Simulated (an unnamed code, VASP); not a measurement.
## In3H: VASP beside the unnamed code

```xyz
4
Lattice="6.1005 0.0000 0.0000 -3.0502 5.2832 0.0000 0.0000 0.0000 3.0366" Properties=species:S:1:pos:R:3 pbc="T T T"
In    3.0502    0.0000    0.9318
In   -1.5251    2.6416    0.9318
In    1.5251    2.6416    0.9318
H     0.0000    0.0000    0.9333
```

Alike in both runs: functional PBE; k mesh 6 × 6 × 4; occupations gaussian, width 0.1 eV; no spin polarisation.

The unnamed code relaxed the structure, and its values are those at the end. VASP's run is a single point on that final structure, the one shown.

```csv
,VASP,unnamed code
version,VASP 6.6.1,unnamed code
potentials or method,"VASP PAW PBE potentials, release 64 (In_d, H)","scalar-relativistic, plane waves, PAW"
plane-wave cutoff (eV),520,420
valence electrons in the cell,40,40
```

|  | VASP | unnamed code | unnamed code less VASP |
| --- | --- | --- | --- |
| gap on the k mesh at the Fermi level (eV) | none | none | - |
| pressure (GPa) | 0.3 | 0.3 | +0.03 |

A gap of «none» marks a metal or a gap that the smearing closes.

The k mesh is coarse, so the values compare programs but aren't converged.

How long it took:

- unnamed code: 145 s of wall time on 1 thread of an Arm Neoverse V1, started by `dft run input.yaml --threads 1 --pin off --max-ram 2560MiB --backend cpu --events-out ev --progress --plain --runs-dir out`.

Each run was timed once on a shared host, so it is rough. The unnamed code's time covers its whole relaxation, of 27 steps. The unnamed code was a development build. These times show the scale of the cost.
